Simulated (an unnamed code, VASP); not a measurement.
# Two plane-wave programs on BaZnAsF

File INCAR:

```
  ALGO = Normal
  EDIFF = 1E-6
  ENCUT = 700
  GGA_COMPAT = False
  ISIF = 2
  ISMEAR = 0
  LASPH = True
  LCHARG = True
  LELF = True
  LREAL = False
  LVHAR = True
  LWAVE = False
  NBANDS = 54
  NELM = 120
  PREC = Accurate
  SIGMA = 0.01
```

KPOINTS

```
k-points
0
Gamma
  6 6 3
```

The input POSCAR:

```
BaZnAsF
1.0
    4.2992300000      0.0000000000      0.0000000000
    0.0000000000      4.2992300000      0.0000000000
    0.0000000000      0.0000000000      9.6216900000
Ba Zn As F
2 2 2 2
Direct
    0.0000000000      0.5000000000      0.8354900000
    0.5000000000      0.0000000000      0.1645100000
    0.5000000000      0.5000000000      0.5000000000
    0.0000000000      0.0000000000      0.5000000000
    0.0000000000      0.5000000000      0.3433900000
    0.5000000000      0.0000000000      0.6566100000
    0.5000000000      0.5000000000      0.0000000000
    0.0000000000      0.0000000000      0.0000000000
```

Input for the unnamed code:

```yaml
crystal:
  lattice:
    - [4.29923, 0.0, 0.0]
    - [0.0, 4.29923, 0.0]
    - [0.0, 0.0, 9.62169]
  atoms:
    - { symbol: Ba, position: [0.0, 0.5, 0.83549] }
    - { symbol: Ba, position: [0.5, 0.0, 0.16451] }
    - { symbol: Zn, position: [0.5, 0.5, 0.5] }
    - { symbol: Zn, position: [0.0, 0.0, 0.5] }
    - { symbol: As, position: [0.0, 0.5, 0.34339] }
    - { symbol: As, position: [0.5, 0.0, 0.65661] }
    - { symbol: F, position: [0.5, 0.5, 0.0] }
    - { symbol: F, position: [0.0, 0.0, 0.0] }
basis:
  ecutwfc: 530.0
kpoints:
  mp_grid: { grid: [6, 6, 3], shift: [0.0, 0.0, 0.0] }
  band_path:
    path:
      - [0.0, 0.0, 0.0]
      - [0.0, 0.5, 0.0]
      - [0.5, 0.5, 0.0]
      - [0.0, 0.0, 0.0]
      - [0.0, 0.0, 0.5]
      - [0.0, 0.5, 0.5]
    npoints: 4
hamiltonian:
  xc: lda
scf:
  max_iter: 100
  n_extra_bands: 6
  occupations: { method: fixed }
output:
  write_density: true
  volumetric_format: cube
```

Alike in both runs: task single point; functional LDA; k mesh 6 × 6 × 3; no spin polarisation.

|  | VASP | unnamed code |
| --- | --- | --- |
| version | VASP 6.6.1 | unnamed code |
| potentials or method | VASP PAW LDA potentials, release 64 (Ba_sv, Zn, As_d, F) | plane waves, PAW |
| plane-wave cutoff (eV) | 700 | 530 |
| occupations | gaussian, width 0.01 eV | fixed |
| valence electrons in the cell | 88 | 88 |

|  | VASP | unnamed code | unnamed code less VASP |
| --- | --- | --- | --- |
| gap on the k mesh at the Fermi level (eV) | 0.11 | 0.10 | -0.015 |

LDA's correlation is that of Perdew and Zunger in VASP and of Perdew and Wang (1992) in the unnamed code.

Neither program's run includes spin-orbit coupling.

Run times:

- unnamed code: 27 s of wall time on 1 thread of an Arm Neoverse V1, started by `dft run input.yaml --threads 1 --pin off --max-ram 3072MiB --backend cpu --events-out ev --progress --plain --runs-dir out`.

Each time is that of a single run on a host shared with other jobs, which can slow it. A run may also have computed things that aren't shown. The unnamed code was a development build. These times show the scale of the cost.
